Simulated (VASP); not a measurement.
A run of VASP 6.6.1 is set up as follows.

Contents of INCAR:

```
SYSTEM = BeTe5
ALGO = Normal
EDIFF = 1E-6
ENCUT = 600
GGA = PE
GGA_COMPAT = .FALSE.
ISIF = 2
ISMEAR = 0
LASPH = .TRUE.
LCHARG = .FALSE.
LREAL = .FALSE.
LWAVE = .FALSE.
NBANDS = 25
NELM = 120
PREC = Accurate
SIGMA = 0.1
```

File KPOINTS:

```
k-points
0
G
  3 3 4
  0 0 0
```

File POSCAR:

```
BeTe5
1.0
    6.5143821200      0.0000000000      0.0000000000
   -3.2571910600      5.6416204100      0.0000000000
    0.0000000000      0.0000000000      5.2791253700
Be Te
1 5
Direct
    0.0000000000      0.0000000000      0.0000000000
    0.5000000000      0.0000000000      0.5000000000
    0.5000000000      0.5000000000      0.5000000000
    0.0000000000      0.5000000000      0.5000000000
    0.3333333300      0.6666666700      0.0000000000
    0.6666666700      0.3333333300      0.0000000000
```

Potentials or basis: VASP PAW PBE potentials, release 64 (Be, Te).

Command:

```bash
$ cat potpaw_PBE.64/Be/POTCAR potpaw_PBE.64/Te/POTCAR > POTCAR
$ mpirun -np 1 vasp_std > vasp.out
```

Problem. Predict the band gap on the k mesh.

Solution. Zero (bands 16 and 17 overlap by 1.69 eV).

Problem. Estimate the pressure.

Solution. -0.1 GPa.

Stress tensor (GPa, compression positive):
```
 1.55  0.00  0.00
 0.00  1.55  0.00
 0.00  0.00 -3.34
```

Caveat: the k points lie up to 0.37 Å⁻¹ apart, too coarse for converged energies and pressures of a metal; spin-orbit coupling is left out, which moves the levels of the heavy elements.

Time and hardware: the PBE single point behind this (6 atoms in its input) took 70 s (wall time) on one MPI rank of Intel Xeon 8481C. The host was shared with other jobs.
